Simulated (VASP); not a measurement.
Here is a VASP 6.6.1 calculation.

Contents of INCAR:

```
ALGO = Normal ; EDIFF = 1E-6
ENCUT = 520 ; GGA = PS
ISIF = 2 ; ISMEAR = -1
LASPH = True ; LCHARG = True
LELF = True ; LREAL = Auto
LVHAR = True ; LWAVE = False
NBANDS = 132 ; NELM = 60
PREC = Accurate ; SIGMA = 0.05
```

File KPOINTS:

```
k-points
0
Gamma
  1 1 1
```

File POSCAR:

```
Cs3LaO3
1.0
    8.8126060000      0.0000000000      0.0000000000
    0.0000000000      7.9845630000      0.0000000000
   -1.0251270000      0.0000000000     12.6867880000
Cs La O
12 4 12
Direct
    0.6878984772      0.9295687190      0.5724932110
    0.0379477995      0.0880448936      0.7010048564
    0.6597694355      0.4498680767      0.6952193100
    0.4107128558      0.7294701037      0.8160457950
    0.9948679575      0.6286756082      0.8239753041
    0.3371170936      0.2955578158      0.9163548725
    0.7346975557      0.5937457066      0.0581392233
    0.1258057034      0.3817741810      0.1881484896
    0.6103280230      0.1822266291      0.1991757094
    0.4470022686      0.7294701037      0.2477301583
    0.8857423548      0.8234264042      0.3356641571
    0.2406636892      0.0753704367      0.4526992963
    0.0979336658      0.6109914844      0.5749051691
    0.8011687073      0.1085845274      0.9312837891
    0.1085181446      0.9371708884      0.0687013923
    0.8525317222      0.4117194642      0.4173396765
    0.2199616064      0.8270208401      0.6444420763
    0.8458697403      0.6245050606      0.5707748880
    0.1702087702      0.4568315135      0.6982381987
    0.7274160252      0.9427190943      0.8093932050
    0.1018852745      0.1400702831      0.9354692456
    0.7200580767      0.3551853746      0.9026082882
    0.2249080856      0.7045971082      0.0285099743
    0.8547933352      0.9278153357      0.0994577981
    0.2947036163      0.0829851302      0.1962750540
    0.7195176800      0.5293339160      0.2590174913
    0.0932482545      0.4446204507      0.4230306363
    0.8083210804      0.1406964915      0.4449353138
```

Potentials or basis: VASP PAW PBE potentials, release 64 (Cs_sv, La, O).

Command:

```bash
$ cat potpaw_PBE.64/Cs_sv/POTCAR potpaw_PBE.64/La/POTCAR potpaw_PBE.64/O/POTCAR > POTCAR
$ mpirun -np 1 vasp_gam > vasp.out
```

(1) Estimate the largest force.

(2) Predict the pressure.

Answers

(1) 2.271 eV/Å.

(2) -0.1 GPa.

Caveat: the k points lie up to 0.79 Å⁻¹ apart; the PAW data sets were made with another functional, which shifts forces and pressure a little.

The PBEsol single point behind this (28 atoms in its input) took 4.6 min on one MPI rank of AMD EPYC 7R13 (Zen 3). The host was shared, so the time is rough.
